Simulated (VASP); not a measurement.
# Ga48CuN48 (a cell with a defect) in VASP: a series of runs

Runs on Ga48CuN48 (a cell with a defect). Level: PBE. Tasks: single point.

Program: VASP 6.6.1. These are calculated values, not measurements. Logs are shortened: lines on timing, memory, paths and dates and some standing lists are left out, and cuts for length are marked.

### 1 The cell of the first run

The cell holds a defect, 97 atoms: a = 11.150 Å, b = 11.150 Å, c = 10.487 Å, α = 90.00°, β = 90.00°, γ = 120.00°.

### 2 Single point, PBE

INCAR reads:

```
ALGO = Normal
EDIFF = 1E-7
ENCUT = 520
GGA = PE
ISIF = 2
ISMEAR = -1
LASPH = True
LCHARG = False
LREAL = Auto
LUSENCCL = False
LWAVE = False
NBANDS = 492
NELECT = 874.0
NELM = 80
PREC = Accurate
SIGMA = 0.01
```

KPOINTS reads:

```
Automatic mesh
0
Gamma
  1 1 1
  0.25 0.25 0.25
```

POSCAR reads:

```
Ga48CuN48
1.0
    9.6558640376      5.5748157014      0.0000000000
   -9.6558640376      5.5748157014      0.0000000000
    0.0000000000      0.0000000000     10.4870679900
Ga N Cu
48 48 1
Direct
    0.0004497094      0.1656145128      0.2497722757
    0.1650499922     -0.0002701842      0.2497937382
    0.3293624614      0.3334986131      0.2505974763
    0.0023826492      0.3334374837      0.5015477307
    0.1661891177      0.1661818046      0.4996792742
    0.3309008768     -0.0022969705      0.5015585619
   -0.0001066323      0.1663939518      0.7496450745
    0.1663937707      0.0002931009      0.7496463361
    0.3317215031      0.3334958570      0.7471947937
    0.0006445782      0.3334214758      0.9987298276
    0.1651844827      0.1659926809      0.9992903752
    0.3325907313     -0.0006068768      0.9987659622
    0.0041285920      0.6709300190      0.2506265317
    0.1683095366      0.5013506834      0.2497770811
    0.3329282278      0.8318523047      0.2497940321
   -0.0001737486      0.8338960262      0.4996938963
    0.1670942133      0.6666290737      0.4996943520
    0.3334435844      0.5006990786      0.4996802789
    0.0016607521      0.6684626432      0.7471882462
    0.1669788294      0.5005839111      0.7496491592
    0.3334918559      0.8331963460      0.7496466156
    0.0006449704      0.8348918450      0.9992816653
    0.1680902760      0.6674472871      0.9992817985
    0.3326184330      0.5008763907      0.9992827378
    0.4886816367      0.1554848825      0.2579128214
    0.6666951232     -0.0038366759      0.2505981257
    0.8446756456      0.3335430712      0.2578883459
    0.4987008358      0.3334436198      0.5002382617
    0.6666406409      0.1655028771      0.5002389575
    0.8338971726      0.0002459787      0.4996800385
    0.4993674469      0.1661703747      0.7472940222
    0.6666942807     -0.0014761950      0.7471950502
    0.8340174885      0.3334938069      0.7473012382
    0.4932116466      0.3334286422      0.9913797553
    0.6666268164      0.1600115980      0.9913792064
    0.8340743966     -0.0005808950      0.9992845944
    0.4988124013      0.6672511081      0.2497715892
    0.6667435899      0.5114792774      0.2578881244
    0.8345477494      0.8351108582      0.2497764485
    0.4993795519      0.8329907301      0.4996795208
    0.6666341825      0.6691847051      0.5015470444
    0.8345804009      0.5013828530      0.5002321157
    0.4995919946      0.6666950719      0.7496443556
    0.6666912566      0.5008197986      0.7473006596
    0.8337813506      0.8337804619      0.7496489440
    0.4991902783      0.8319853490      0.9992900161
    0.6666201236      0.6674453168      0.9987291749
    0.8401009096      0.5069020036      0.9913617256
    0.0000996807      0.1667512141      0.4376147388
    0.1665575821      0.0000917693      0.4376388310
    0.3327330827      0.3335009369      0.4381009178
    0.0035699444      0.3333950718      0.1872544281
    0.1662419440      0.1661560271      0.1874038994
    0.3295942214     -0.0036038149      0.1872994278
   -0.0006101535      0.1664079851      0.9377844420
    0.1669107937      0.0007944227      0.9377800025
    0.3294029658      0.3334928769      0.9355370932
    0.0008997183      0.3334097671      0.6884356055
    0.1660382159      0.1662428905      0.6873979308
    0.3323216012     -0.0008765633      0.6884504307
    0.0006710173      0.6674732709      0.4381264629
    0.1668352855      0.5002391267      0.4376176590
    0.3332895043      0.8333596696      0.4376388520
   -0.0002401088      0.8338229459      0.1873987179
    0.1670212281      0.6665623007      0.1873987152
    0.3334394058      0.5006325914      0.1873991720
    0.0039950463      0.6707968364      0.9355177687
    0.1664465633      0.5005634254      0.9377923317
    0.3339922830      0.8337125425      0.9377800719
    0.0000218951      0.8339954635      0.6874065309
    0.1671938580      0.6668237778      0.6874066216
    0.3331959593      0.5005868265      0.6873997121
    0.4988481874      0.1656504557      0.4416581586
    0.6666988725     -0.0004644457      0.4381020989
    0.8345480054      0.3334969646      0.4416324897
    0.4947840080      0.3333006901      0.1892332322
    0.6664979933      0.1615849266      0.1892338235
    0.8338303499      0.0002419686      0.1874003339
    0.4988590407      0.1656602734      0.9359882807
    0.6666912960     -0.0037961663      0.9355371172
    0.8345036444      0.3335046210      0.9359779883
    0.4993509873      0.3334151442      0.6879892283
    0.6666130870      0.1661528308      0.6879901765
    0.8337854495     -0.0000017892      0.6873999449
    0.4999483814      0.6669020178      0.4376142384
    0.6666949193      0.5013499604      0.4416319823
    0.8334370493      0.8336379263      0.4376173213
    0.4993546080      0.8330446469      0.1874037365
    0.6665924364      0.6703715373      0.1872535840
    0.8384957456      0.5052984632      0.1892663273
    0.4996065098      0.6661919641      0.9377837261
    0.6667035372      0.5013059704      0.9359767729
    0.8337618177      0.8332491354      0.9377919838
    0.4994409595      0.8328402964      0.6873980834
    0.6666083443      0.6677018725      0.6884345823
    0.8338689351      0.5006702270      0.6879799502
    0.6667524002      0.3335534623      0.1314620505
```

Potentials or basis: VASP PAW PBE potentials, release 64 (Ga_d, N, Cu).

Started as:

```console
> cat potpaw_PBE.64/Ga_d/POTCAR potpaw_PBE.64/N/POTCAR potpaw_PBE.64/Cu/POTCAR > POTCAR
> mpirun -np 1 vasp_std > vasp.out
```

OUTCAR:

```text
EDIFF = 1E-7
   ENCUT = 520
   GGA = PE
   ISIF = 2
   ISMEAR = -1
   LASPH = True
   LREAL = Auto
   NELECT = 874.0
   NELM = 80
   PREC = Accurate

 ion  position               nearest neighbor table
   1  0.000  0.166  0.250-  53 1.96  78 1.96  52 1.97  49 1.97
   2  0.165  1.000  0.250-  64 1.96  53 1.96  54 1.97  50 1.97
   3  0.329  0.333  0.251-  76 1.95  66 1.96  53 1.96  51 1.97
   4  0.002  0.333  0.502-  58 1.96  49 1.96  62 1.96  75 1.97
   5  0.166  0.166  0.500-  50 1.96  49 1.97  59 1.97  51 1.97
   6  0.331  0.998  0.502-  60 1.96  50 1.96  63 1.96  73 1.98
[... 75 lines left out ...]
  82  0.499  0.333  0.688-  31 1.97  44 1.97  28 1.97   9 1.97
  83  0.667  0.166  0.688-  31 1.97  33 1.97  29 1.97  32 1.97
  84  0.834  1.000  0.687-  32 1.96  45 1.96   7 1.97  30 1.97
  85  0.500  0.667  0.438-  41 1.96  18 1.97  40 1.97  37 1.97
  86  0.667  0.501  0.442-  38 1.93  42 1.97  28 1.97  41 1.97
  87  0.833  0.834  0.438-  16 1.96  41 1.96  30 1.97  39 1.97
  88  0.499  0.833  0.187-  37 1.96  26 1.96  15 1.96  46 1.97
  89  0.667  0.670  0.187-  38 1.92  37 1.97  39 1.97  47 1.98
  90  0.838  0.505  0.189-  13 1.96  97 2.01  48 2.08  38 2.08  27 2.08
  91  0.500  0.666  0.938-  46 1.96  24 1.96  47 1.96  43 1.97
  92  0.667  0.501  0.936-  47 1.97  44 1.98  48 1.99  34 1.99
  93  0.834  0.833  0.938-  36 1.96  22 1.96  47 1.96  45 1.97
  94  0.499  0.833  0.687-  32 1.96  21 1.96  43 1.96  40 1.97
  95  0.667  0.668  0.688-  41 1.96  44 1.96  43 1.96  45 1.97
  96  0.834  0.501  0.688-  33 1.97  44 1.97  42 1.97  19 1.97
  97  0.667  0.334  0.131-  90 2.01  77 2.01  76 2.01  27 2.39  38 2.39  25 2.39  48 2.43  34 2.43
                            35 2.43

  LATTYP: Found a hexagonal cell.
 ALAT       =    11.1496314028
 C/A-ratio  =     0.9405753079

  Lattice vectors:

 A1 = (   9.6558640376,   5.5748157014,   0.0000000000)
 A2 = (  -9.6558640376,   5.5748157014,   0.0000000000)
 A3 = (   0.0000000000,   0.0000000000,  10.4870679900)

Analysis of symmetry for initial positions (statically):
=====================================================================
 Subroutine PRICEL returns:
 Original cell was already a primitive cell.

 Routine SETGRP: Setting up the symmetry group for a
 hexagonal supercell.

 Subroutine GETGRP returns: Found  2 space group operations
 (whereof  1 operations were pure point group operations)
 out of a pool of 24 trial point group operations.

The static configuration has the point symmetry C_1 .
 The point group associated with its full space group is C_1h.

Analysis of symmetry for dynamics (positions and initial velocities):
=====================================================================
 Subroutine PRICEL returns:
 Original cell was already a primitive cell.

 Routine SETGRP: Setting up the symmetry group for a
 hexagonal supercell.

 Subroutine GETGRP returns: Found  2 space group operations
 (whereof  1 operations were pure point group operations)
 out of a pool of 24 trial point group operations.

The dynamic configuration has the point symmetry C_1 .
 The point group associated with its full space group is C_1h.

 Subroutine INISYM returns: Found  2 space group operations
[... 245 lines left out ...]
 -0.250000  0.500000  0.250000      4.000000
  0.500000  0.250000  0.250000      4.000000
 -0.250000 -0.250000  0.250000      2.000000
   k-points           NKPTS =      4   k-points in BZ     NKDIM =      4   number of bands    NBANDS=    492
   number of dos      NEDOS =    301   number of ions     NIONS =     97
   total plane-waves  NPLWV = 564480
   dimension x,y,z NGX =    84 NGY =   84 NGZ =   80
   dimension x,y,z NGXF=   168 NGYF=  168 NGZF=  160
   ions per type =              48  48   1
   NGX,Y,Z   is equivalent  to a cutoff of  12.52, 12.52, 12.68 a.u.
   NGXF,Y,Z  is equivalent  to a cutoff of  25.05, 25.05, 25.36 a.u.
 SYSTEM =  unknown system
   PREC   = accura    normal or accurate (medium, high low for compatibility)
   ISTART =      0    job   : 0-new  1-cont  2-samecut
[... 16 lines left out ...]
   TEBEG  =    0.0;   TEEND  =   0.0 temperature during run
   PSTRESS=    0.0 pullay stress
   NELECT =     874.0000    total number of electrons
   NUPDOWN=      -1.0000    fix difference up-down
   EMIN   =  10.00;   EMAX   =-10.00  energy-range for DOS
   EFERMI =   0.00;   METHOD = LEGACY
   ISMEAR =    -1;   SIGMA  =   0.01  broadening in eV -4-tet -1-fermi 0-gaus
   EFERMI_NEDOS =   21; number of points for ismear=-14 and -15
   IALGO  =     38    algorithm
   IMIX   =      4    mixing-type and parameters
     AMIX     =   0.40;   BMIX     =  1.00
     AMIX_MAG =   1.60;   BMIX_MAG =  1.00
  volume/ion in A,a.u.               =      11.64        78.55
  Fermi-wavevector in a.u.,A,eV,Ry     =   1.503177  2.840592 30.742915  2.259540
  Thomas-Fermi vector in A             =   2.614321
   LORBIT       =      0    0 simple, 1 ext, 2 COOP (PROOUT), +10 PAW based schemes
   GGA     = PE    functional components
   LHFCALC =     F    Hartree Fock is set to
   AEXX    =    0.0000 exact exchange contribution
   IVDW    =     0    specifies the selected vdW correction
   LEPSILON=     F    determine dielectric tensor
   LRPA    =     F    only Hartree local field effects (RPA)
 non-spin polarized calculation
  energy-cutoff  :      520.00
  volume of cell :     1129.03
 maximum number of plane-waves:     30402
 NGX is ok and might be reduce to    84
   NGX = 41   NGY = 41   NGZ = 39

 number of electron     873.9999779 magnetization

 Free energy of the ion-electron system (eV)
  ---------------------------------------------------
  ext. energy  EPLUGINS =         0.00000000
  ---------------------------------------------------
  free energy    TOTEN  =      -590.23020764 eV

  energy without entropy =     -590.23020764  energy(sigma->0) =     -590.23020764

 E-fermi :   5.4969     XC(G=0): -11.5712

 val. band max:        5.1904378886   @ k =  -0.2500   0.5000   0.2500
 cond. band min:       8.0408484698   @ k =   0.5000   0.2500   0.2500
 fundamental gap:      2.8504105812
 Fermi energy:         5.4968535122

 k-point     1 :       0.2500    0.2500    0.2500
  band No.  band energies     occupation
      1     -10.4899      2.00000
      2     -10.3406      2.00000
      3     -10.3182      2.00000
      4     -10.2199      2.00000
      5     -10.1112      2.00000
      6     -10.0943      2.00000
[... 1797 lines left out ...]
    448       9.6839      0.00000
    449       9.7030      0.00000
 [bands above 449 left out]

------------------------ aborting loop because EDIFF is reached ----------------------------------------

  FORCE on cell =-STRESS in cart. coord.  units (eV):
  Direction    XX          YY          ZZ          XY          YZ          ZX
  --------------------------------------------------------------------------------------
  -------------------------------------------------------------------------------------
  Total        2.9757510      2.4349212      2.8733234      0.0000000     -0.0299150      0.0000000
  in kB        4.2228089      3.4553318      4.0774567      0.0000000     -0.0424516      0.0000000
  external PRESSURE =       3.9185325 kB  Pullay stress =       0.0000000 kB

 VOLUME and BASIS-vectors are now :
 -----------------------------------------------------------------------------
  energy-cutoff  :      520.00
  volume of cell :     1129.03
      direct lattice vectors                 reciprocal lattice vectors
     9.655864038  5.574815701  0.000000000     0.051782005  0.089689064 -0.000000000
    -9.655864038  5.574815701  0.000000000    -0.051782005  0.089689064  0.000000000
     0.000000000  0.000000000 10.487067990     0.000000000 -0.000000000  0.095355537

 POSITION                                       TOTAL-FORCE (eV/Angst)
 -----------------------------------------------------------------------------------
     -1.59481      0.92578      2.61938        -0.000253     -0.009449      0.000984
     -8.05955      6.49343      2.61960         0.001398     -0.008082      0.001886
     -0.03994      3.69533      2.62803        -0.000007     -0.011859      0.003891
     -3.19662      1.87214      5.25977         0.001215      0.006919      0.001978
      0.00007      1.85291      5.24017         0.001395      0.007494     -0.001064
     -6.43855      7.40672      5.25988         0.000000      0.004161      0.003898
[... 89 lines left out ...]
      3.21732      7.43981      7.21489         0.000000      0.009922      0.005183
      3.21732      5.57652      1.37865         0.000000     -0.004044     -0.022027
 -----------------------------------------------------------------------------------
    total drift:                                0.348165     -0.001414      0.036880

  FREE ENERGIE OF THE ION-ELECTRON SYSTEM (eV)
  ---------------------------------------------------
  free  energy   TOTEN  =      -590.2302076371 eV

  energy  without entropy=     -590.2302076371  energy(sigma->0) =     -590.23020764
```

Run time: 9.9 min. Hardware: 1 × NVIDIA H100 80GB with 1 thread of AMD EPYC 7R13 (Zen 3), shared host; peak memory 2.7 GiB.

Results:

```
Free energy   : -590.2302 eV
Largest force : 0.039 eV/Å
```

Forces on the atoms (eV/Å):
```
Ga   0.000 -0.009  0.001
Ga   0.001 -0.008  0.002
Ga   0.000 -0.012  0.004
Ga   0.001  0.007  0.002
Ga   0.001  0.007 -0.001
Ga   0.000  0.004  0.004
Ga   0.000 -0.009 -0.002
Ga   0.000 -0.009 -0.001
Ga  -0.001 -0.011  0.000
Ga   0.002  0.008  0.003
Ga   0.001  0.008  0.003
Ga   0.000  0.005  0.002
Ga   0.000 -0.011  0.005
Ga  -0.001 -0.011  0.001
Ga  -0.001 -0.008  0.002
Ga   0.001  0.006 -0.001
Ga  -0.001  0.006 -0.001
Ga   0.001  0.007 -0.002
Ga   0.000 -0.008 -0.001
Ga   0.000 -0.010 -0.001
Ga   0.000 -0.009 -0.001
Ga   0.001  0.007  0.003
Ga  -0.001  0.007  0.003
Ga   0.001  0.005  0.002
Ga   0.000 -0.029  0.011
Ga   0.000 -0.012  0.004
Ga   0.018  0.002  0.018
Ga   0.000  0.007 -0.004
Ga   0.000  0.007 -0.004
Ga  -0.001  0.007 -0.002
Ga   0.000 -0.012 -0.001
Ga   0.001 -0.011  0.000
Ga   0.000 -0.010 -0.004
Ga  -0.018 -0.008 -0.015
Ga   0.018 -0.008 -0.015
Ga  -0.001  0.005  0.002
Ga   0.000 -0.009  0.001
Ga  -0.018  0.002  0.018
Ga   0.001 -0.011  0.001
Ga  -0.001  0.007 -0.001
Ga  -0.001  0.007  0.002
Ga   0.000  0.006 -0.004
Ga   0.000 -0.009 -0.002
Ga   0.000 -0.010 -0.004
Ga   0.000 -0.010 -0.001
Ga  -0.001  0.008  0.003
Ga  -0.002  0.008  0.003
Ga   0.000  0.031 -0.017
N   -0.001 -0.007 -0.002
N   -0.001 -0.007 -0.003
N    0.001 -0.007 -0.002
N   -0.005  0.008  0.002
N   -0.004  0.010  0.000
N    0.000  0.017 -0.001
N   -0.001 -0.009 -0.002
N    0.000 -0.006 -0.001
N    0.003 -0.004  0.000
N    0.000  0.010  0.003
N   -0.001  0.011  0.003
N    0.000  0.010  0.002
N    0.000 -0.008 -0.003
N    0.000 -0.008 -0.002
N    0.001 -0.007 -0.003
N    0.000  0.008  0.000
N    0.000  0.008  0.000
N    0.001  0.015 -0.001
N    0.000 -0.012  0.002
N    0.000 -0.007 -0.003
N    0.000 -0.006 -0.001
N    0.000  0.009  0.003
N    0.000  0.009  0.003
N    0.001  0.010  0.003
N    0.000 -0.004 -0.006
N   -0.001 -0.007 -0.002
N   -0.003 -0.008 -0.006
N   -0.028 -0.004  0.007
N    0.028 -0.004  0.007
N   -0.001  0.015 -0.001
N    0.000 -0.005 -0.001
N   -0.003 -0.004  0.000
N   -0.001 -0.008  0.001
N    0.000  0.011  0.004
N    0.000  0.011  0.004
N   -0.001  0.010  0.003
N    0.001 -0.007 -0.002
N    0.003 -0.008 -0.006
N    0.000 -0.008 -0.002
N    0.004  0.010  0.000
N    0.005  0.008  0.002
N    0.000  0.038  0.006
N    0.001 -0.009 -0.002
N    0.001 -0.008  0.001
N    0.000 -0.007 -0.003
N    0.001  0.011  0.003
N    0.000  0.010  0.003
N    0.000  0.010  0.005
Cu   0.000 -0.004 -0.022
```

Levels at points of the mesh, in eV from the Fermi level:
```tsv
k point	band 433	band 434	band 435	band 436	band 437	band 438	band 439	band 440	band 441	band 442
(0.25, 0.25, 0.25)	-0.76	-0.63	-0.62	-0.41	-0.33	2.54	3.10	3.29	3.56	3.75
```

Caveat: the cell carries a net charge on a neutralising background, which shifts energy and pressure; the cell is charged against a uniform background, so pressure and absolute levels hang on convention.

(Part 1 of 2 ends here.)
